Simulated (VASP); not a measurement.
## Mn3Sn: single point with r2SCAN

Mn3Sn:

```xyz
8
Lattice="5.6700 0.0000 0.0000 -2.8350 4.9104 0.0000 0.0000 0.0000 4.5300" Properties=species:S:1:pos:R:3 pbc="T T T"
Mn    2.8350    3.2703    1.1325
Mn   -1.4147    4.0903    3.3975
Mn    1.4203    0.8200    1.1325
Mn    0.0000    1.6401    3.3975
Mn    4.2497    0.8200    1.1325
Mn    1.4147    4.0903    3.3975
Sn    0.0000    3.2736    1.1325
Sn    2.8350    1.6368    3.3975
```

```
Program                : VASP 6.6.1
Task                   : single point
Functional             : r2SCAN
Potentials or basis    : VASP PAW PBE potentials, release 64 (Mn_pv, Sn_d)
Cutoff                 : 520 eV
k mesh                 : 4 × 4 × 5, shifted
Occupations            : fermi-dirac, width 0.05 eV
Spin                   : no spin polarisation
Dipole correction      : no
Further INCAR settings : ALGO = Normal; EDIFF = 1e-07; NBANDS = 63; ISYM = 0
```

The pressure is -28.3 GPa and the largest force is 0.562 eV/Å. The band gap on the k mesh is zero (bands 53 and 54 overlap by 0.26 eV).

Forces in eV/Å, atoms in the order of the input:
```
Mn   0.000  0.562  0.000
Mn  -0.487  0.281  0.000
Mn  -0.487 -0.281  0.000
Mn   0.000 -0.562  0.000
Mn   0.487 -0.281  0.000
Mn   0.487  0.281  0.000
Sn   0.000  0.000  0.000
Sn   0.000  0.000  0.000
```

Stress tensor (GPa, compression positive):
```
-29.18   0.00   0.00
  0.00 -29.18   0.00
  0.00   0.00 -26.67
```

Levels at points of the mesh, in eV from the Fermi level:
| k point | band 50 | band 51 | band 52 | band 53 | band 54 | band 55 | band 56 | band 57 |
| --- | --- | --- | --- | --- | --- | --- | --- | --- |
| (0.12, 0.12, 0.10) | -0.26 | -0.07 | 0.03 | 0.08 | 0.17 | 0.26 | 0.29 | 0.34 |

It took 76 min on 1 thread of AMD EPYC 9R45 (Zen 5) (shared host), peak memory 0.74 GiB.

Caveat: the cell stands under tension; the PAW data sets were made with another functional, which shifts forces and pressure a little; spin-orbit coupling is left out, which moves the levels of the heavy elements; the run has no spin polarisation. Spin polarisation is off, so any magnetic state and its effect on volume and gap are missing.
